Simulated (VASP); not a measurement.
# Rb3Sn (Fm-3m) in VASP: a series of runs

The runs below take Rb3Sn through single point, with PBE, PBEsol, LDA.

Program: VASP 6.6.1. These are calculated values, not measurements. Logs are shortened: lines on timing, memory, paths and dates and some standing lists are left out, and cuts for length are marked.

## Step 1: The cell of the first run

Symmetry: Fm-3m, No. 225, cubic system. The conventional cell has a = 9.317 Å, b = 9.317 Å, c = 9.317 Å, α = 90.00°, β = 90.00°, γ = 90.00°. Rb (site symmetry -43m) has 10 Rb at 4.03 to 4.66 Å and 4 Sn at 4.03 Å within 5.3 Å. Within 5.3 Å of Rb (site symmetry m-3m) lie 8 Rb at 4.03 Å and 6 Sn at 4.66 Å. Sn (site symmetry m-3m) has 14 Rb at 4.03 to 4.66 Å within 5.3 Å.

## Step 2: Single point, PBE, collinear spin

INCAR

```
SYSTEM = Rb3Sn
ALGO = Normal
EDIFF = 1E-6
ENCUT = 500
GGA = PE
GGA_COMPAT = .False.
ISIF = 2
ISMEAR = -1
ISPIN = 2
LASPH = .True.
LCHARG = .False.
LORBIT = 11
LREAL = .False.
LWAVE = .False.
MAGMOM = 0 0 0 0.64
NBANDS = 32
NELM = 200
PREC = Accurate
SIGMA = 0.13605693122994
```

KPOINTS

```
Automatic mesh
0
Gamma
  1 1 1
  0 0 0.5
```

POSCAR

```
Rb3Sn
1.0
    0.0000000000      4.6585840000      4.6585840000
    4.6585840000      0.0000000000      4.6585840000
    4.6585840000      4.6585840000      0.0000000000
Rb Sn
3 1
Direct
    0.2500000000      0.2500000000      0.2500000000
    0.7500000000      0.7500000000      0.7500000000
    0.5000000000      0.5000000000      0.5000000000
    0.0000000000      0.0000000000      0.0000000000
```

Potentials or basis: VASP PAW PBE potentials, release 64 (Rb_sv, Sn_d).

The run is started by

```sh
$ cat potpaw_PBE.64/Rb_sv/POTCAR potpaw_PBE.64/Sn_d/POTCAR > POTCAR
$ mpirun -np 1 vasp_std > vasp.out
```

OUTCAR:

```text
SYSTEM = Rb3Sn
   EDIFF = 1E-6
   ENCUT = 500
   GGA = PE
   ISIF = 2
   ISMEAR = -1
   ISPIN = 2
   LASPH = .True.
   LORBIT = 11
   LREAL = .False.
   NELM = 200
   PREC = Accurate

 ion  position               nearest neighbor table
   1  0.250  0.250  0.250-   4 4.03   4 4.03   4 4.03   3 4.03   4 4.03   3 4.03   3 4.03   3 4.03
                             2 4.66   2 4.66   2 4.66   2 4.66   2 4.66   2 4.66
   2  0.750  0.750  0.750-   3 4.03   3 4.03   3 4.03   3 4.03   4 4.03   4 4.03   4 4.03   4 4.03
                             1 4.66   1 4.66   1 4.66   1 4.66   1 4.66   1 4.66
   3  0.500  0.500  0.500-   1 4.03   1 4.03   1 4.03   1 4.03   2 4.03   2 4.03   2 4.03   2 4.03
                             4 4.66   4 4.66   4 4.66   4 4.66   4 4.66   4 4.66
   4  0.000  0.000  0.000-   2 4.03   2 4.03   2 4.03   1 4.03   2 4.03   1 4.03   1 4.03   1 4.03
                             3 4.66   3 4.66   3 4.66   3 4.66   3 4.66   3 4.66

  LATTYP: Found a face centered cubic cell.
 ALAT       =     9.3171680000

  Lattice vectors:

 A1 = (   0.0000000000,   4.6585840000,   4.6585840000)
 A2 = (   4.6585840000,   0.0000000000,   4.6585840000)
 A3 = (   4.6585840000,   4.6585840000,   0.0000000000)

Analysis of symmetry for initial positions (statically):
=====================================================================
 Subroutine PRICEL returns:
 Original cell was already a primitive cell.

 Routine SETGRP: Setting up the symmetry group for a
 face centered cubic supercell.

 Subroutine GETGRP returns: Found 48 space group operations
 (whereof 48 operations were pure point group operations)
 out of a pool of 48 trial point group operations.

The static configuration has the point symmetry O_h .

Analysis of symmetry for dynamics (positions and initial velocities):
=====================================================================
 Subroutine PRICEL returns:
 Original cell was already a primitive cell.

 Routine SETGRP: Setting up the symmetry group for a
 face centered cubic supercell.

 Subroutine GETGRP returns: Found 48 space group operations
 (whereof 48 operations were pure point group operations)
 out of a pool of 48 trial point group operations.

The dynamic configuration has the point symmetry O_h .

Analysis of structural, dynamic, and magnetic symmetry:
=====================================================================
 Subroutine PRICEL returns:
 Original cell was already a primitive cell.

 Routine SETGRP: Setting up the symmetry group for a
 face centered cubic supercell.

 Subroutine GETGRP returns: Found 48 space group operations
 (whereof 48 operations were pure point group operations)
 out of a pool of 48 trial point group operations.

The overall configuration has the point symmetry O_h .

 Subroutine INISYM returns: Found 48 space group operations
 (whereof 48 operations are pure point group operations),
 and found     1 'primitive' translations

----------------------------------------------------------------------------------------

                                     Primitive cell

  volume of cell :     202.2050

  direct lattice vectors                    reciprocal lattice vectors
     0.000000000  4.658584000  4.658584000    -0.107328751  0.107328751  0.107328751
     4.658584000  0.000000000  4.658584000     0.107328751 -0.107328751  0.107328751
     4.658584000  4.658584000  0.000000000     0.107328751  0.107328751 -0.107328751

  length of vectors
     6.588232674  6.588232674  6.588232674     0.185898849  0.185898849  0.185898849

  position of ions in fractional coordinates (direct lattice)
     0.250000000  0.250000000  0.250000000
     0.750000000  0.750000000  0.750000000
     0.500000000  0.500000000  0.500000000
     0.000000000  0.000000000  0.000000000

  ion indices of the primitive-cell ions
   primitive index   ion index
                 1           1
                 2           2
                 3           3
                 4           4

----------------------------------------------------------------------------------------

 KPOINTS: Automatic mesh

Automatic generation of k-mesh.
 Grid dimensions read from file:
 generate k-points for:    1    1    1

 Generating k-lattice:

  Cartesian coordinates                     Fractional coordinates (reciprocal lattice)
    -0.107328751  0.107328751  0.107328751     1.000000000  0.000000000  0.000000000
     0.107328751 -0.107328751  0.107328751     0.000000000  1.000000000  0.000000000
     0.107328751  0.107328751 -0.107328751     0.000000000  0.000000000  1.000000000

  Length of vectors
     0.185898849  0.185898849  0.185898849

  Shift w.r.t. Gamma in fractional coordinates (k-lattice)
     0.000000000  0.000000000  0.500000000

 Subroutine IBZKPT returns following result:
 ===========================================

 Found      1 irreducible k-points:

 Following reciprocal coordinates:
            Coordinates               Weight
  0.000000  0.000000  0.500000      4.000000
   k-points           NKPTS =      1   k-points in BZ     NKDIM =      1   number of bands    NBANDS=     32
   number of dos      NEDOS =    301   number of ions     NIONS =      4
   total plane-waves  NPLWV = 110592
   dimension x,y,z NGX =    48 NGY =   48 NGZ =   48
   dimension x,y,z NGXF=    96 NGYF=   96 NGZF=   96
   ions per type =               3   1
   NGX,Y,Z   is equivalent  to a cutoff of  12.11, 12.11, 12.11 a.u.
   NGXF,Y,Z  is equivalent  to a cutoff of  24.22, 24.22, 24.22 a.u.
 SYSTEM =  Rb3Sn
   PREC   = accura    normal or accurate (medium, high low for compatibility)
   ISTART =      0    job   : 0-new  1-cont  2-samecut
   ICHARG =      2    charge: 1-file 2-atom 10-const
   ISPIN  =      2    spin polarized calculation?
   LNONCOLLINEAR =      F non collinear calculations
   LSORBIT =      F    spin-orbit coupling
   LASPH  =      T    aspherical Exc in radial PAW
   ENCUT  =  500.0 eV  36.75 Ry    6.06 a.u.  12.01 12.01 12.01*2*pi/ulx,y,z
   NELM   =    200;   NELMIN=  2; NELMDL= -5     # of ELM steps
   EDIFF  = 0.1E-05   stopping-criterion for ELM
   LREAL  =      F    real-space projection
   EDIFFG = 0.1E-04   stopping-criterion for IOM
   NSW    =      0    number of steps for IOM
   IBRION =     -1    ionic relax: 0-MD 1-quasi-New 2-CG
   NFREE  =      0    steps in history (QN), initial steepest desc. (CG)
   ISIF   =      2    stress and relaxation
   ISYM   =      2    0-nonsym 1-usesym 2-fastsym
   POTIM  = 0.5000    time-step for ionic-motion
   TEBEG  =    0.0;   TEEND  =   0.0 temperature during run
   PSTRESS=    0.0 pullay stress
   NELECT =      41.0000    total number of electrons
   NUPDOWN=      -1.0000    fix difference up-down
   EMIN   =  10.00;   EMAX   =-10.00  energy-range for DOS
   EFERMI =   0.00;   METHOD = LEGACY
   ISMEAR =    -1;   SIGMA  =   0.14  broadening in eV -4-tet -1-fermi 0-gaus
   EFERMI_NEDOS =   21; number of points for ismear=-14 and -15
   IALGO  =     38    algorithm
   IMIX   =      4    mixing-type and parameters
     AMIX     =   0.40;   BMIX     =  1.00
     AMIX_MAG =   1.60;   BMIX_MAG =  1.00
  volume/ion in A,a.u.               =      50.55       341.14
  Fermi-wavevector in a.u.,A,eV,Ry     =   0.961772  1.817486 12.585466  0.925006
  Thomas-Fermi vector in A             =   2.091173
   LORBIT       =     11    0 simple, 1 ext, 2 COOP (PROOUT), +10 PAW based schemes
   GGA     = PE    functional components
   LHFCALC =     F    Hartree Fock is set to
   AEXX    =    0.0000 exact exchange contribution
   IVDW    =     0    specifies the selected vdW correction
   LEPSILON=     F    determine dielectric tensor
   LRPA    =     F    only Hartree local field effects (RPA)
 spin polarized calculation
  energy-cutoff  :      500.00
  volume of cell :      202.20
 maximum number of plane-waves:      5120
 NGX is ok and might be reduce to    48

 number of electron      41.0000005 magnetization       0.6053730

 Free energy of the ion-electron system (eV)
  ---------------------------------------------------
  ext. energy  EPLUGINS =         0.00000000
  ---------------------------------------------------
  free energy    TOTEN  =        -7.00297470 eV

  energy without entropy =       -6.73172431  energy(sigma->0) =       -6.86734951

 E-fermi :   1.5122     XC(G=0):  -7.1481

 val. band max:        1.4576893391   @ k =   0.0000   0.0000   0.5000
 cond. band min:       3.0976878652   @ k =   0.0000   0.0000   0.5000
 fundamental gap:      1.6399985261
 Fermi energy:         1.5121765069

 spin component 1

 k-point     1 :       0.0000    0.0000    0.5000
  band No.  band energies     occupation
      1     -27.2952      1.00000
      2     -26.6705      1.00000
      3     -26.6700      1.00000
      4     -19.0324      1.00000
      5     -19.0324      1.00000
      6     -19.0323      1.00000
[... 24 lines left out ...]
     31       6.1978      0.00000
     32       6.2051      0.00000
 Fermi energy:         1.5121765069

 spin component 2

 k-point     1 :       0.0000    0.0000    0.5000
  band No.  band energies     occupation
      1     -27.2931      1.00000
      2     -26.6629      1.00000
      3     -26.6624      1.00000
      4     -19.0003      1.00000
      5     -19.0003      1.00000
      6     -19.0001      1.00000
[... 24 lines left out ...]
     31       6.2608      0.00000
     32       6.2609      0.00000

------------------------ aborting loop because EDIFF is reached ----------------------------------------

  FORCE on cell =-STRESS in cart. coord.  units (eV):
  Direction    XX          YY          ZZ          XY          YZ          ZX
  --------------------------------------------------------------------------------------
  -------------------------------------------------------------------------------------
  Total       -0.9202277     -0.9202277     -0.9202277     -0.0000000     -0.0000000      0.0000000
  in kB       -7.2914531     -7.2914531     -7.2914531     -0.0000000     -0.0000000      0.0000000
  external PRESSURE =      -7.2914531 kB  Pullay stress =       0.0000000 kB

 VOLUME and BASIS-vectors are now :
 -----------------------------------------------------------------------------
  energy-cutoff  :      500.00
  volume of cell :      202.20
      direct lattice vectors                 reciprocal lattice vectors
     0.000000000  4.658584000  4.658584000    -0.107328751  0.107328751  0.107328751
     4.658584000  0.000000000  4.658584000     0.107328751 -0.107328751  0.107328751
     4.658584000  4.658584000  0.000000000     0.107328751  0.107328751 -0.107328751

 POSITION                                       TOTAL-FORCE (eV/Angst)
 -----------------------------------------------------------------------------------
      2.32929      2.32929      2.32929         0.000000      0.000000      0.000000
      6.98788      6.98788      6.98788        -0.000000     -0.000000     -0.000000
      4.65858      4.65858      4.65858        -0.000000     -0.000000      0.000000
      0.00000      0.00000      0.00000        -0.000000     -0.000000      0.000000
 -----------------------------------------------------------------------------------
    total drift:                               -0.000000     -0.000000     -0.000000

  FREE ENERGIE OF THE ION-ELECTRON SYSTEM (eV)
  ---------------------------------------------------
  free  energy   TOTEN  =        -7.0029747011 eV

  energy  without entropy=       -6.7317243110  energy(sigma->0) =       -6.86734951

 total charge

# of ion       s       p       d       tot
------------------------------------------
    1        1.951   5.334   0.028   7.313
    2        1.951   5.334   0.028   7.313
    3        1.962   5.300   0.041   7.304
    4        1.197   1.022   9.912  12.132
--------------------------------------------------
tot          7.061  16.990  10.009  34.060

 magnetization (x)

# of ion       s       p       d       tot
------------------------------------------
    1       -0.001   0.005   0.004   0.008
    2       -0.001   0.005   0.004   0.008
    3       -0.002  -0.000   0.005   0.003
    4       -0.001   0.170  -0.000   0.169
--------------------------------------------------
tot         -0.004   0.180   0.013   0.188
```

Run time: 91 s. Hardware: 1 thread of Intel Xeon 8481C, shared host; peak memory 0.38 GiB.

What came out:

* Free energy: -7.0030 eV
* Pressure: -0.7 GPa
* Net moment: 0.61 μB per cell
* Site moments: Rb +0.01, +0.00 (each value once); Sn +0.17 μB
* Valence electrons inside the program's atomic spheres: Rb 7.31, 7.30 (each value once); Sn 12.13

Caveat: the k points lie up to 1.17 Å⁻¹ apart, too coarse for converged energies, forces and pressures; a moment this small can come from the mesh or the smearing; spin-orbit coupling is left out, which moves the levels of the heavy elements.

## Step 3: Single point, PBEsol, collinear spin

INCAR

```
  PREC = Accurate
  ENCUT = 500
  EDIFF = 1E-6
  ISMEAR = 0
  SIGMA = 0.1
  LREAL = F
  LASPH = T
  NELM = 200
  ALGO = Normal
  ISIF = 2
  LWAVE = F
  LCHARG = T
  ISPIN = 2
  MAGMOM = 0 0 0 0.64
  LORBIT = 11
  GGA = PS
  LELF = T
  LVHAR = T
  NBANDS = 32
  GGA_COMPAT = F
```

KPOINTS

```
regular mesh
0
Gamma
  2 2 2
```

POSCAR is that of step 2.

Potentials or basis: VASP PAW PBE potentials, release 64 (Rb_sv, Sn_d).

The run is started by

```sh
$ cat potpaw_PBE.64/Rb_sv/POTCAR potpaw_PBE.64/Sn_d/POTCAR > POTCAR
$ mpirun -np 1 vasp_std > vasp.out
```

It took 43 s on 1 thread of Intel Xeon (Emerald Rapids), shared host; peak memory 0.4 GiB.

It converged, with:

```
Free energy                                           : -6.9627 eV
Pressure                                              : -0.4 GPa
Net moment                                            : 1.25 μB per cell
Site moments                                          : Rb +0.02, +0.01 (each value once); Sn +0.36 μB
Valence electrons inside the program's atomic spheres : Rb 7.31, 7.30 (each value once); Sn 12.15
```

Levels at points of the mesh, in eV from the Fermi level:
Spin up:
| k point | band 19 | band 20 | band 21 | band 22 | band 23 | band 24 |
| --- | --- | --- | --- | --- | --- | --- |
| (0.00, 0.00, 0.00) | -0.46 | -0.46 | -0.46 | -0.33 | 1.54 | 1.54 |
| (0.50, 0.00, 0.00) | -1.62 | -0.55 | -0.55 | 1.31 | 2.13 | 2.32 |
| (0.50, 0.50, 0.00) | -1.46 | -0.40 | -0.40 | 0.49 | 0.88 | 2.94 |
Spin down:
```tsv
k point	band 15	band 16	band 17	band 18	band 19	band 20	band 21	band 22	band 23	band 24
(0.00, 0.00, 0.00)	-12.28	-12.28	-12.28	-5.97	-0.21	0.05	0.05	0.05	1.71	1.71
(0.50, 0.00, 0.00)	-12.33	-12.31	-12.31	-5.78	-1.27	-0.05	-0.05	1.47	2.23	2.50
(0.50, 0.50, 0.00)	-12.29	-12.29	-12.28	-5.75	-1.06	0.11	0.11	0.61	1.01	3.05
```

Caveat: the k points lie up to 0.58 Å⁻¹ apart; the PAW data sets were made with another functional, which shifts forces and pressure a little; spin-orbit coupling is left out, which moves the levels of the heavy elements.

## Step 4: Single point, LDA, collinear spin

INCAR

```
ALGO = Normal
EDIFF = 1E-6
ENCUT = 500
GGA_COMPAT = False
ISIF = 2
ISMEAR = 0
ISPIN = 2
LASPH = True
LCHARG = True
LELF = True
LORBIT = 11
LREAL = False
LVHAR = True
LWAVE = False
MAGMOM = 0 0 0 0.64
NBANDS = 32
NELM = 200
PREC = Accurate
SIGMA = 0.1
```

KPOINTS

```
k-points
0
Gamma
  2 2 2
```

POSCAR is that of step 3.

Potentials or basis: VASP PAW LDA potentials, release 64 (Rb_sv, Sn_d).

The run is started by

```sh
$ cat potpaw_LDA.64/Rb_sv/POTCAR potpaw_LDA.64/Sn_d/POTCAR > POTCAR
$ mpirun -np 1 vasp_std > vasp.out
```

It took 34 s on 1 thread of Intel Xeon (Emerald Rapids), shared host; peak memory 0.28 GiB.

The run converged. Its results:

```yaml
Free_energy: -7.3624 eV
Pressure: -1.1 GPa
Net_moment: 1.25 μB per cell
Site_moments: Rb +0.02, +0.01 (each value once); Sn +0.36 μB
Valence_electrons_inside_the_program's_atomic_spheres: Rb 7.29; Sn 12.17
```

Levels at points of the mesh, in eV from the Fermi level:
Spin up:
```
           k point  band 18  band 19  band 20  band 21  band 22  band 23  band 24  band 25
(0.00, 0.00, 0.00)    -6.41    -0.38    -0.34    -0.34    -0.34     1.58     1.58     2.57
(0.50, 0.00, 0.00)    -6.23    -1.54    -0.42    -0.42     1.31     2.06     2.38     2.38
(0.50, 0.50, 0.00)    -6.20    -1.36    -0.27    -0.27     0.46     0.87     2.96     2.97
```
Spin down:
```csv
k point,band 15,band 16,band 17,band 18,band 19,band 20,band 21,band 22,band 23,band 24
"(0.00, 0.00, 0.00)",-12.20,-12.20,-12.20,-6.00,-0.25,0.05,0.05,0.05,1.73,1.73
"(0.50, 0.00, 0.00)",-12.26,-12.23,-12.23,-5.81,-1.28,-0.05,-0.05,1.46,2.18,2.53
"(0.50, 0.50, 0.00)",-12.22,-12.22,-12.21,-5.78,-1.06,0.12,0.12,0.58,1.00,3.07
```

Caveat: the k points lie up to 0.58 Å⁻¹ apart; spin-orbit coupling is left out, which moves the levels of the heavy elements.

## Step 5: The runs side by side

| level | potentials or basis | k mesh | smearing | gap on the mesh (eV) | pressure (GPa) | moment (μB) |
| --- | --- | --- | --- | --- | --- | --- |
| PBE | VASP PAW PBE potentials, release 64 (Rb_sv, Sn_d) | 1 × 1 × 1, shifted | fermi-dirac 0.136057 eV | - | -0.7 | 0.61 |
| PBEsol | VASP PAW PBE potentials, release 64 (Rb_sv, Sn_d) | 2 × 2 × 2 | gaussian 0.1 eV | none | -0.4 | 1.25 |
| LDA | VASP PAW LDA potentials, release 64 (Rb_sv, Sn_d) | 2 × 2 × 2 | gaussian 0.1 eV | none | -1.1 | 1.25 |

Alike in all rows: task single point; spin collinear; cell as given; cutoff (eV) 500.

Caveats: all runs use coarse meshes; spin-orbit coupling is left out, which moves the levels of the heavy elements; a moment this small can come from the mesh or the smearing (at least some runs); the PAW data sets were made with another functional, which shifts forces and pressure a little (at least some runs).

Absolute energies hang on the potentials; compare differences alone.

The gap in the log of VASP goes by the Fermi energy; the results here count the filled bands.